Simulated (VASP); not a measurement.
Write the native input for VASP 6.6.1 that does the following.

| Quantity | Value |
| --- | --- |
| Task | single point |
| Functional | LDA |
| Potentials or basis | VASP PAW LDA potentials, release 64 (Ta_sv_GW, Cu_sv_GW, N) |
| Cutoff | 820 eV |
| k mesh | 12 × 12 × 12 |
| Occupations | gaussian, width 0.05 eV |
| Spin | no spin polarisation |
| Dipole correction | no |
| Further INCAR settings | ALGO = Normal; EDIFF = 1e-06; NBANDS = 29 |

The structure of TaCuN2 lies in POSCAR:

```
TaCuN2
1.0
    1.5748068150      0.9092151384      5.7727686712
   -1.5748068150      0.9092151384      5.7727686712
    0.0000000000     -1.8184302773      5.7727686711
Ta Cu N
1 1 2
Direct
    0.5000000000      0.5000000000      0.5000000000
    0.0000000000      0.0000000000      0.0000000000
    0.1059620377      0.1059620377      0.1059620377
    0.8940379623      0.8940379623      0.8940379623
```

These files were run (other wordings do the same):

INCAR

```
SYSTEM = TaCuN2
PREC     = Accurate       ! precision mode
ENCUT    = 820            ! plane-wave cutoff, eV
EDIFF    = 1E-6           ! SCF threshold, eV
ISMEAR   = 0              ! smearing method
SIGMA    = 0.05           ! smearing width, eV
LREAL    = .FALSE.        ! projectors in reciprocal space
LASPH    = .TRUE.         ! aspherical terms in the spheres
NELM     = 120            ! most SCF steps
ALGO     = Normal         ! electronic algorithm
ISIF     = 2              ! what is computed and relaxed
LWAVE    = .FALSE.        ! write WAVECAR
LCHARG   = .TRUE.         ! write CHGCAR
LELF     = .TRUE.         ! ELF
LVHAR    = .TRUE.       
NBANDS   = 29             ! bands
GGA_COMPAT= .FALSE.
```

KPOINTS

```
Automatic mesh
0
G
  12 12 12
  0 0 0
```

Potentials or basis: VASP PAW LDA potentials, release 64 (Ta_sv_GW, Cu_sv_GW, N).

Command:

```bash
$ cat potpaw_LDA.64/Ta_sv_GW/POTCAR potpaw_LDA.64/Cu_sv_GW/POTCAR potpaw_LDA.64/N/POTCAR > POTCAR
$ mpirun -np 1 vasp_std > vasp.out
```

It gave:

| Property | Result |
| --- | --- |
| Pressure | -7.8 GPa |
| Largest force | 0.009 eV/Å |
| Band gap on the k mesh | 0.40 eV (least direct gap 0.83 eV) |

Caveat: the cell stands under tension; spin-orbit coupling is left out, which moves the levels of the heavy elements.

Run time: 31 min on 1 thread of Intel(R) Xeon(R) Platinum 8259CL CPU @ 2.50GHz (Skylake/Cascade Lake), with other jobs on the host, peak memory 0.89 GiB.
